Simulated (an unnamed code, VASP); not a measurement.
**F in VASP and in the unnamed code**

The input INCAR:

```
PREC = Accurate
ENCUT = 520
EDIFF = 1E-6
ISMEAR = 0
SIGMA = 0.05
LREAL = False
LASPH = True
NELM = 80
ALGO = Normal
ISIF = 2
LWAVE = False
LCHARG = True
GGA = PE
IVDW = 12
LELF = True
LVHAR = True
NBANDS = 22
```

Contents of KPOINTS:

```
regular mesh
0
Gamma
  8 8 4
```

Contents of POSCAR:

```
F
1.0
    2.8613483419     -1.8186582592      0.3019664865
    2.8613483419      1.8186582592      0.3019664865
   -0.8488055624      0.0000000000      6.8503318418
F
4
Direct
    0.9138648456      0.5855481450      0.1189334613
    0.4144518550      0.0861351544      0.3810665387
    0.0861351544      0.4144518550      0.8810665387
    0.5855481450      0.9138648456      0.6189334613
```

Input for the unnamed code:

```yaml
crystal:
  lattice:
    - [2.8613483419, -1.8186582592, 0.3019664865]
    - [2.8613483419, 1.8186582592, 0.3019664865]
    - [-0.8488055624, 0.0, 6.8503318418]
  atoms:
    - { symbol: F, position: [0.9138648456, 0.585548145, 0.1189334613] }
    - { symbol: F, position: [0.414451855, 0.0861351544, 0.3810665387] }
    - { symbol: F, position: [0.0861351544, 0.414451855, 0.8810665387] }
    - { symbol: F, position: [0.585548145, 0.9138648456, 0.6189334613] }
basis:
  ecutwfc: 520.0
kpoints:
  mp_grid: { grid: [8, 8, 4] }
hamiltonian:
  xc: pbe
  dispersion: d3bj
scf:
  occupations: { method: gaussian, width: 0.05 }
output:
  forces: true
  stress: true
  eigenvalues: true
```

Alike in both runs: task single point; functional PBE; dispersion D3(BJ); k mesh 8 × 8 × 4; occupations gaussian, width 0.05 eV; no spin polarisation.

```csv
,VASP,unnamed code
version,VASP 6.6.1,unnamed code
potentials or method,"VASP PAW PBE potentials, release 64 (F)","scalar-relativistic, plane waves, PAW"
plane-wave cutoff (eV),520,520
valence electrons in the cell,28,28
```

|  | VASP | unnamed code | unnamed code less VASP |
| --- | --- | --- | --- |
| gap on the k mesh at the Fermi level (eV) | 0.43 | 0.45 | +0.026 |
| least direct gap on the mesh (eV) | 0.43 | 0.45 | +0.026 |
| pressure (GPa) | -10.9 | -10.7 | +0.25 |
| traceless stress, the component that is largest in VASP (GPa) | -14.59 | -14.95 | -0.363 |
| rms of the force components (eV/Å) | 1.834 | 1.883 | +0.0488 |

Atom by atom the forces differ by 0.049 eV/Å (rms over components).

Time and hardware:

- unnamed code: 5 s of wall time on 1 thread of an Arm Neoverse V2, started by `dft run input.yaml --threads 1 --pin off --max-ram 2048MiB --backend cpu --events-out ev --progress --plain --runs-dir out`.

Each run was timed once on a host shared with other jobs, which can slow it. A time includes anything else that the run computed. The unnamed code was a development build. These times show the scale of the cost.
